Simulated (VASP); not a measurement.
# ZrCo3B2 (P1) in VASP: a series of runs

ZrCo3B2 is run at these levels: LDA; tasks: single point.

All numbers are computed with VASP 6.6.1; they aren't measurements. Logs are shortened: lines on timing, memory, paths and dates and some standing lists are left out, and cuts for length are marked.

## (1) The cell of the first run

The typed cell holds 6 atoms: a = 4.949 Å, b = 5.006 Å, c = 3.108 Å, α = 91.63°, β = 90.16°, γ = 60.42°.

## (2) Single point, LDA

File INCAR:

```
PREC = Accurate ; ENCUT = 600
EDIFF = 1E-6 ; ISMEAR = -1
SIGMA = 0.1 ; LREAL = F
LASPH = T ; NELM = 120
ALGO = Normal ; ISIF = 2
LWAVE = F ; LCHARG = T
LELF = T ; LVHAR = T
NBANDS = 32 ; GGA_COMPAT = F
```

File KPOINTS:

```
Automatic mesh
0
Gamma
  4 4 6
  0 0.5 0
```

File POSCAR:

```
ZrCo3B2
1.0
    2.4761860000      4.2849110000     -0.0067770000
   -2.5330100000      4.3177190000     -0.0708150000
    0.0400710000     -0.0280320000      3.1079490000
Zr Co B
1 3 2
Direct
    0.9826000000      0.9891590000      0.0084590000
    0.4998420000      0.4194780000      0.5394750000
    0.4605180000      0.0488920000      0.5351380000
    0.9827160000      0.5013980000      0.5303150000
    0.3324980000      0.3405140000      0.0266880000
    0.7220610000      0.6504270000      0.9672490000
```

Potentials or basis: VASP PAW LDA potentials, release 64 (Zr_sv, Co, B).

Launch:

```sh
$ cat potpaw_LDA.64/Zr_sv/POTCAR potpaw_LDA.64/Co/POTCAR potpaw_LDA.64/B/POTCAR > POTCAR
$ mpirun -np 1 vasp_std > vasp.out
```

OUTCAR:

```text
PREC = Accurate
   ENCUT = 600
   EDIFF = 1E-6
   ISMEAR = -1
   LREAL = F
   LASPH = T
   NELM = 120
   ISIF = 2

 ion  position               nearest neighbor table
   1  0.983  0.989  0.008-   6 2.59   2 2.75   2 2.79   5 2.80   4 2.82   5 2.83   3 2.86   6 2.91
                             3 2.93   3 2.95   4 2.97   4 3.00   4 3.00   3 3.00   5 3.02   2 3.06
   2  0.500  0.419  0.539-   5 1.87   5 1.91   3 1.96   6 2.34   4 2.38   4 2.62   1 2.75   1 2.79
                             3 3.06   1 3.06   1 3.23
   3  0.461  0.049  0.535-   5 1.96   2 1.96   5 2.06   6 2.25   4 2.33   6 2.46   4 2.68   1 2.86
                             1 2.93   1 2.95   1 3.00   2 3.06
   4  0.983  0.501  0.530-   6 1.75   6 2.10   5 2.16   5 2.17   3 2.33   2 2.38   2 2.62   3 2.68
                             1 2.82   1 2.97   1 3.00   1 3.00
   5  0.332  0.341  0.027-   2 1.87   2 1.91   3 1.96   3 2.06   4 2.16   4 2.17   1 2.80   1 2.83
                             1 3.02
   6  0.722  0.650  0.967-   4 1.75   4 2.10   3 2.25   2 2.34   3 2.46   1 2.59   1 2.91

  LATTYP: Found a triclinic cell.
 ALAT       =     5.0063811069
 B/A-ratio  =     0.9885263849
 C/A-ratio  =     0.6208743692
 COS(alpha) =     0.0027273006
 COS(beta)  =     0.0284435216
 COS(gamma) =     0.4935897659

  Lattice vectors:

 A1 = (  -2.5330100000,   4.3177190000,  -0.0708150000)
 A2 = (   2.4761860000,   4.2849110000,  -0.0067770000)
 A3 = (  -0.0400710000,   0.0280320000,  -3.1079490000)

Analysis of symmetry for initial positions (statically):
=====================================================================
 Subroutine PRICEL returns:
 Original cell was already a primitive cell.

 Routine SETGRP: Setting up the symmetry group for a
 triclinic supercell.

 Subroutine GETGRP returns: Found  1 space group operations
 (whereof  1 operations were pure point group operations)
 out of a pool of  2 trial point group operations.

The static configuration has the point symmetry C_1 .

Analysis of symmetry for dynamics (positions and initial velocities):
=====================================================================
 Subroutine PRICEL returns:
 Original cell was already a primitive cell.

 Routine SETGRP: Setting up the symmetry group for a
 triclinic supercell.

 Subroutine GETGRP returns: Found  1 space group operations
 (whereof  1 operations were pure point group operations)
 out of a pool of  2 trial point group operations.

The dynamic configuration has the point symmetry C_1 .

 Subroutine INISYM returns: Found  1 space group operations
 (whereof  1 operations are pure point group operations),
 and found     1 'primitive' translations

----------------------------------------------------------------------------------------

                                     Primitive cell

  volume of cell :      66.9450

  direct lattice vectors                    reciprocal lattice vectors
     2.476186000  4.284911000 -0.006777000     0.200422240  0.117553650 -0.001523788
    -2.533010000  4.317719000 -0.070815000    -0.198925929  0.114962017  0.003601660
     0.040071000 -0.028032000  3.107949000    -0.004095523  0.002875754  0.321834343

  length of vectors
     4.948939817  5.006381107  3.108333712     0.232358036  0.229784165  0.321873248

  position of ions in fractional coordinates (direct lattice)
     0.982600000  0.989159000  0.008459000
     0.499842000  0.419478000  0.539475000
     0.460518000  0.048892000  0.535138000
     0.982716000  0.501398000  0.530315000
     0.332498000  0.340514000  0.026688000
     0.722061000  0.650427000  0.967249000

  ion indices of the primitive-cell ions
   primitive index   ion index
                 1           1
                 2           2
                 3           3
                 4           4
                 5           5
                 6           6

----------------------------------------------------------------------------------------

 KPOINTS: Automatic mesh

Automatic generation of k-mesh.
 Grid dimensions read from file:
 generate k-points for:    4    4    6

 Generating k-lattice:

  Cartesian coordinates                     Fractional coordinates (reciprocal lattice)
     0.050105560  0.029388413 -0.000380947     0.250000000  0.000000000  0.000000000
    -0.049731482  0.028740504  0.000900415    -0.000000000  0.250000000 -0.000000000
    -0.000682587  0.000479292  0.053639057    -0.000000000  0.000000000  0.166666667

  Length of vectors
     0.058089509  0.057446041  0.053645541

  Shift w.r.t. Gamma in fractional coordinates (k-lattice)
     0.000000000  0.500000000  0.000000000

 Subroutine IBZKPT returns following result:
 ===========================================

 Found     48 irreducible k-points:

 Following reciprocal coordinates:
            Coordinates               Weight
  0.000000  0.125000 -0.000000      2.000000
  0.250000  0.125000  0.000000      2.000000
  0.500000  0.125000  0.000000      2.000000
 -0.250000  0.125000 -0.000000      2.000000
  0.000000  0.375000  0.000000      2.000000
  0.250000  0.375000  0.000000      2.000000
[... 16 lines left out ...]
  0.500000 -0.125000  0.166667      2.000000
 -0.250000 -0.125000  0.166667      2.000000
 [... further k-points ...]
   k-points           NKPTS =     48   k-points in BZ     NKDIM =     48   number of bands    NBANDS=     32
   number of dos      NEDOS =    301   number of ions     NIONS =      6
   total plane-waves  NPLWV =  44800
   dimension x,y,z NGX =    40 NGY =   40 NGZ =   28
   dimension x,y,z NGXF=    80 NGYF=   80 NGZF=   56
   ions per type =               1   3   2
   NGX,Y,Z   is equivalent  to a cutoff of  13.44, 13.28, 14.98 a.u.
   NGXF,Y,Z  is equivalent  to a cutoff of  26.87, 26.57, 29.95 a.u.
 SYSTEM =  unknown system
   PREC   = accura    normal or accurate (medium, high low for compatibility)
   ISTART =      0    job   : 0-new  1-cont  2-samecut
   ICHARG =      2    charge: 1-file 2-atom 10-const
   ISPIN  =      1    spin polarized calculation?
   LNONCOLLINEAR =      F non collinear calculations
   LSORBIT =      F    spin-orbit coupling
   LASPH  =      T    aspherical Exc in radial PAW
   ENCUT  =  600.0 eV  44.10 Ry    6.64 a.u.   9.88 10.00  6.21*2*pi/ulx,y,z
   NELM   =    120;   NELMIN=  2; NELMDL= -5     # of ELM steps
   EDIFF  = 0.1E-05   stopping-criterion for ELM
   LREAL  =      F    real-space projection
   EDIFFG = 0.1E-04   stopping-criterion for IOM
   NSW    =      0    number of steps for IOM
   IBRION =     -1    ionic relax: 0-MD 1-quasi-New 2-CG
   NFREE  =      0    steps in history (QN), initial steepest desc. (CG)
   ISIF   =      2    stress and relaxation
   ISYM   =      2    0-nonsym 1-usesym 2-fastsym
   POTIM  = 0.5000    time-step for ionic-motion
   TEBEG  =    0.0;   TEEND  =   0.0 temperature during run
   PSTRESS=    0.0 pullay stress
   NELECT =      45.0000    total number of electrons
   NUPDOWN=      -1.0000    fix difference up-down
   EMIN   =  10.00;   EMAX   =-10.00  energy-range for DOS
   EFERMI =   0.00;   METHOD = LEGACY
   ISMEAR =    -1;   SIGMA  =   0.10  broadening in eV -4-tet -1-fermi 0-gaus
   EFERMI_NEDOS =   21; number of points for ismear=-14 and -15
   IALGO  =     38    algorithm
   IMIX   =      4    mixing-type and parameters
     AMIX     =   0.40;   BMIX     =  1.00
     AMIX_MAG =   1.60;   BMIX_MAG =  1.00
  volume/ion in A,a.u.               =      11.16        75.29
  Fermi-wavevector in a.u.,A,eV,Ry     =   1.434079  2.710016 27.981491  2.056582
  Thomas-Fermi vector in A             =   2.553527
   LORBIT       =      0    0 simple, 1 ext, 2 COOP (PROOUT), +10 PAW based schemes
   GGA     = CA    functional components
   LHFCALC =     F    Hartree Fock is set to
   AEXX    =    0.0000 exact exchange contribution
   IVDW    =     0    specifies the selected vdW correction
   LEPSILON=     F    determine dielectric tensor
   LRPA    =     F    only Hartree local field effects (RPA)
 non-spin polarized calculation
  energy-cutoff  :      600.00
  volume of cell :       66.94
 maximum number of plane-waves:      2248
   NGX = 19   NGY = 19   NGZ = 13

 number of electron      45.0000001 magnetization

 Free energy of the ion-electron system (eV)
  ---------------------------------------------------
  ext. energy  EPLUGINS =         0.00000000
  ---------------------------------------------------
  free energy    TOTEN  =       -49.48420342 eV

  energy without entropy =      -49.33929255  energy(sigma->0) =      -49.41174799

 E-fermi :   9.4528     XC(G=0): -12.7884

 val. band max:        9.4452307414   @ k =  -0.2500   0.1250   0.5000
 cond. band min:       9.4573058385   @ k =   0.2500  -0.3750   0.3333
 fundamental gap:      0.0120750971
 Fermi energy:         9.4527534152

 k-point     1 :       0.0000    0.1250   -0.0000
  band No.  band energies     occupation
      1     -39.3045      2.00000
      2     -17.5189      2.00000
      3     -17.4976      2.00000
      4     -17.1042      2.00000
      5      -1.2086      2.00000
      6       2.6899      2.00000
[... 24 lines left out ...]
     31      14.8886      0.00000
     32      15.5374      0.00000

 k-point     2 :       0.2500    0.1250    0.0000
  band No.  band energies     occupation
      1     -39.3044      2.00000
      2     -17.5228      2.00000
      3     -17.4999      2.00000
      4     -17.1045      2.00000
      5      -0.9810      2.00000
      6       2.1065      2.00000
[... 24 lines left out ...]
     31      14.8950      0.00000
     32      15.7682      0.00000
[... 733 lines left out ...]
     31      14.3327      0.00000
     32      15.1553      0.00000

 k-point    24 :      -0.2500   -0.1250    0.1667
  band No.  band energies     occupation
      1     -39.2876      2.00000
      2     -17.5032      2.00000
      3     -17.4800      2.00000
      4     -17.2793      2.00000
      5      -0.5938      2.00000
      6       2.2148      2.00000
[... 24 lines left out ...]
     31      14.4994      0.00000
     32      15.0928      0.00000

 [... further k-points ...]

------------------------ aborting loop because EDIFF is reached ----------------------------------------

  FORCE on cell =-STRESS in cart. coord.  units (eV):
  Direction    XX          YY          ZZ          XY          YZ          ZX
  --------------------------------------------------------------------------------------
  -------------------------------------------------------------------------------------
  Total       -6.1046393      0.6048024     -2.3858389     -2.3250374     -1.0553926     -3.4025310
  in kB     -146.1007667     14.4745813    -57.0996692    -55.6445243    -25.2584391    -81.4319020
  external PRESSURE =     -62.9086182 kB  Pullay stress =       0.0000000 kB

 VOLUME and BASIS-vectors are now :
 -----------------------------------------------------------------------------
  energy-cutoff  :      600.00
  volume of cell :       66.94
      direct lattice vectors                 reciprocal lattice vectors
     2.476186000  4.284911000 -0.006777000     0.200422240  0.117553650 -0.001523788
    -2.533010000  4.317719000 -0.070815000    -0.198925929  0.114962017  0.003601660
     0.040071000 -0.028032000  3.107949000    -0.004095523  0.002875754  0.321834343

 POSITION                                       TOTAL-FORCE (eV/Angst)
 -----------------------------------------------------------------------------------
     -0.07211      8.48103     -0.05042         0.338918      0.708660      0.226117
      0.19678      3.93784      1.64357        -2.985741      7.865713     -0.293692
      1.03793      2.16938      1.65660         4.867215     -5.966920     -0.487629
      1.18459      6.36088      1.60603         0.267290      0.100600     -2.256404
     -0.03813      2.89422      0.05658        -0.477627     -1.210020      0.376357
      0.17918      5.87521      2.95521        -2.010056     -1.498034      2.435251
 -----------------------------------------------------------------------------------
    total drift:                               -0.000736      0.000767      0.000034

  FREE ENERGIE OF THE ION-ELECTRON SYSTEM (eV)
  ---------------------------------------------------
  free  energy   TOTEN  =       -49.4842034239 eV

  energy  without entropy=      -49.3392925522  energy(sigma->0) =      -49.41174799
```

Wall time 2.9 min (1 thread of Oxide Virtual Turin-like, shared host); peak memory 0.22 GiB.

What came out:

| Property | Result |
| --- | --- |
| Free energy | -49.4842 eV |
| Pressure | -6.3 GPa |
| Largest force | 8.418 eV/Å |
| Band gap on the k mesh | zero (an odd number of electrons rules out a gap without spin polarisation) |

Forces on the atoms (eV/Å):
```
Zr   0.339  0.709  0.226
Co  -2.986  7.866 -0.294
Co   4.867 -5.967 -0.488
Co   0.267  0.101 -2.256
B   -0.478 -1.210  0.376
B   -2.010 -1.498  2.435
```

Stress tensor (GPa, compression positive):
```
-14.61  -5.56  -8.14
 -5.56   1.45  -2.53
 -8.14  -2.53  -5.71
```

Caveat: the k points lie up to 0.36 Å⁻¹ apart, too coarse for converged energies and pressures of a metal; the run has no spin polarisation; forces of over 1 eV/Å act on the atoms, so gaps and moduli don't describe the material at rest.

## (3) Single point, LDA

File INCAR:

```
ALGO = Normal
EDIFF = 1E-6
ENCUT = 600
GGA_COMPAT = F
ISIF = 2
ISMEAR = -1
LASPH = T
LCHARG = F
LREAL = F
LWAVE = F
NBANDS = 32
NELM = 120
PREC = Accurate
SIGMA = 0.1
```

File KPOINTS:

```
Automatic mesh
0
Gamma
  6 6 9
  0 0.5 0
```

POSCAR is that of step 2.

Potentials or basis: VASP PAW LDA potentials, release 64 (Zr_sv, Co, B).

Launch:

```sh
$ cat potpaw_LDA.64/Zr_sv/POTCAR potpaw_LDA.64/Co/POTCAR potpaw_LDA.64/B/POTCAR > POTCAR
$ mpirun -np 1 vasp_std > vasp.out
```

It took 11 min on 1 thread of Oxide Virtual Turin-like, shared host; peak memory 0.44 GiB.

It converged, with:

| Quantity | Value |
| --- | --- |
| Free energy | -49.4890 eV |
| Pressure | -6.3 GPa |
| Largest force | 8.337 eV/Å |
| Band gap on the k mesh | zero (an odd number of electrons rules out a gap without spin polarisation) |

Forces on the atoms (eV/Å):
```
Zr   0.364  0.720  0.222
Co  -2.931  7.800 -0.300
Co   4.924 -5.910 -0.498
Co   0.150  0.089 -2.271
B   -0.537 -1.203  0.396
B   -1.971 -1.496  2.451
```

Stress tensor (GPa, compression positive):
```
-14.41  -5.52  -8.17
 -5.52   1.25  -2.57
 -8.17  -2.57  -5.79
```

Levels at points of the mesh, in eV from the Fermi level:
| k point | band 18 | band 19 | band 20 | band 21 | band 22 | band 23 | band 24 | band 25 | band 26 | band 27 |
| --- | --- | --- | --- | --- | --- | --- | --- | --- | --- | --- |
| (0.00, 0.08, 0.00) | -1.24 | -0.76 | -0.55 | -0.36 | -0.19 | 0.15 | 0.46 | 0.95 | 1.36 | 1.83 |

Caveat: the stress differs along the axes, from -14 to 1 GPa; the run has no spin polarisation; forces of over 1 eV/Å act on the atoms, so gaps and moduli don't describe the material at rest.
